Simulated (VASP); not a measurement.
Here is a VASP 6.6.1 calculation.

POSCAR

```
Ti
1.0
    0.0000000000     -2.0551516167     -2.0551516167
    0.0000000000      2.0551516167     -2.0551516167
    4.1103032334      0.0000000000      0.0000000000
Ti
2
Direct
    0.5204950152      0.3845075398      0.4820150859
   -0.0204950152      0.1154924602      0.0179849141
```

Contents of INCAR.step1:

```
SYSTEM = Ti
  ALGO = Normal
  EDIFF = 1E-4
  ENCUT = 520
  GGA = PE
  ISMEAR = 0
  LASPH = .True.
  LCHARG = .False.
  LREAL = .False.
  LWAVE = .True.
  NBANDS = 19
  NELM = 60
  PREC = Accurate
  SIGMA = 0.15
```

File INCAR.step2:

```
SYSTEM = Ti
  ALGO = Normal
  EDIFF = 1E-7
  ENCUT = 520
  ISIF = 2
  ISMEAR = 0
  ISTART = 1
  LASPH = .True.
  LCHARG = .True.
  LELF = .True.
  LMIXTAU = .True.
  LREAL = .False.
  LVHAR = .True.
  LWAVE = .False.
  METAGGA = R2SCAN
  NBANDS = 19
  NELM = 60
  PREC = Accurate
  SIGMA = 0.15
```

The input KPOINTS:

```
k-points
0
Gamma
  12 12 8
  0 0 0
```

Potentials or basis: VASP PAW PBE potentials, release 64 (Ti_sv).

The run is started by

```bash
$ cat potpaw_PBE.64/Ti_sv/POTCAR > POTCAR
$ cp INCAR.step1 INCAR
$ mpirun -np 1 vasp_std > vasp.out
$ cp INCAR.step2 INCAR
$ mpirun -np 1 vasp_std > vasp.out
```

(1) Predict the band gap on the k mesh.

(2) What does it give for the pressure?

(3) Estimate the largest force.

Results:

(1) zero (bands 12 and 13 overlap by 0.91 eV).

(2) 3.0 GPa.

(3) 1.985 eV/Å.

Caveat: the cell differs from its parent crystal (atoms moved at random); the stress differs along the axes, from -3 to 13 GPa; the PAW data sets were made with another functional, which shifts forces and pressure a little.

Time and hardware: the r2SCAN single point behind this (2 atoms in its input) needed 6.7 min of wall time on one MPI rank of Intel Xeon 6975P-C (Granite Rapids). The host was shared with other jobs, which can slow a run.
